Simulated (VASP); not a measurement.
The system is ZnF2.

```
Zn F
1.0
     0.00000    2.49265    2.49265
     2.49265    0.00000    2.49265
     2.49265    2.49265    0.00000
Zn F
1 2
Direct
  0.00000 0.00000 0.00000
  0.25000 0.25000 0.25000
  0.75000 0.75000 0.75000
```

Base run:

| Property | Result |
| --- | --- |
| Program | VASP 6.6.1 |
| Functional | PBE |
| Potentials or basis | VASP PAW PBE potentials, release 64 (Zn, F) |
| Cutoff | 600 eV |
| k mesh | 6 × 6 × 6 |
| Occupations | gaussian, width 0.01 eV |
| Spin | no spin polarisation |

Its results: band gap on the k mesh 3.54 eV, indirect (least direct gap 4.19 eV); pressure 7.5 GPa.

Q: The run is repeated on the same cell with these changes: functional from PBE to r2SCAN; cutoff from 600 eV to 660 eV. What comes out?

A: Band gap on the k mesh 4.28 eV, indirect (least direct gap 4.94 eV); pressure 0.3 GPa.

r2SCAN gives the wider gap, since meta-GGAs in the generalised Kohn-Sham scheme recover part of the derivative discontinuity.

Caveats: the PAW data sets were made with another functional, which shifts forces and pressure a little (some runs).

A k mesh can miss the band edges.

Wall-clock times with 3 atoms in the input: PBE single point, 7.4 s; r2SCAN single point, 31 s. They ran on one MPI rank of Intel Xeon 6975P-C (Granite Rapids). Launch command: `mpirun -np 1 vasp_std > vasp.out`. Each time covers all that its run computed. The hosts were shared with other jobs, which can slow a run.
